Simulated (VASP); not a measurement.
Crystal: Si4IrPd.

```
Si Pd Ir
1.0
     4.70737    0.00000    0.00000
    -2.35368    4.07670    0.00000
     0.00000    0.00000    4.68411
Si Pd Ir
4 1 1
Direct
  0.33333 0.66667 0.00000
  0.66667 0.33333 0.00000
  0.33333 0.66667 0.50000
  0.66667 0.33333 0.50000
  0.00000 0.00000 0.00000
  0.00000 0.00000 0.50000
```

The cell was generated, and may not be a known phase.

* Program: VASP 6.6.1
* Task: relaxation of cell and atoms
* Functional: PBE
* Potentials or basis: VASP PAW PBE potentials, release 64 (Si, Pd, Ir)
* Cutoff: 500 eV
* k mesh: 4 × 4 × 4
* Occupations: gaussian, width 0.2 eV
* Spin: no spin polarisation

At the start: pressure 8.4 GPa; volume 14.98 Å³/atom.

Problem. How do energy, volume and symmetry change on relaxing?

Solution. Over 8 steps the energy falls by 415.1 meV/atom and the volume is 15.06 Å³/atom (+0.5 %); space group P6/mmm (No. 191, to 0.1 Å) before and after.

The path:
```tsv
step	energy change (eV)	largest force (eV/Å)	pressure (GPa)	volume (Å³)
1	0.0000	0.0000	8.36	89.89
2	-2.1176	0.0000	-5.73	97.72
3	-2.3288	0.0000	-8.13	95.66
4	-2.3381	0.0000	-8.09	95.93
5	-2.2388	0.0000	10.63	86.44
6	-2.4728	0.0000	-1.31	91.62
7	-2.4729	0.0000	-1.15	91.53
8	-2.4907	0.0000	0.11	90.33
```

Final structure:
```cif
data_structure
_symmetry_space_group_name_H-M 'P 1'
_symmetry_Int_Tables_number 1
_cell_length_a 4.3990
_cell_length_b 4.3990
_cell_length_c 5.3903
_cell_angle_alpha 90.000
_cell_angle_beta 90.000
_cell_angle_gamma 120.000
_cell_volume 90.33
loop_
_atom_site_label
_atom_site_type_symbol
_atom_site_fract_x
_atom_site_fract_y
_atom_site_fract_z
_atom_site_occupancy
Si1 Si 0.33333 0.66667 0.00000 1
Si2 Si 0.66667 0.33333 0.00000 1
Si3 Si 0.33333 0.66667 0.50000 1
Si4 Si 0.66667 0.33333 0.50000 1
Pd1 Pd 0.00000 0.00000 0.00000 1
Ir1 Ir 0.00000 0.00000 0.50000 1
```

Caveat: the k points lie up to 0.41 Å⁻¹ apart in the final cell, too coarse for converged energies and pressures of a metal; a cell axis changed by over 15 % at a fixed basis, so the end point is rough; an odd number of electrons without spin polarisation forces a metal; a magnetic or distorted state may lie lower.

Cost: the PBE cell relaxation behind this (6 atoms in its input) needed 2.3 min of wall time on one MPI rank of Intel Xeon 8481C. Command: `mpirun -np 1 vasp_std > vasp.out`. The host was shared, so the time is rough.
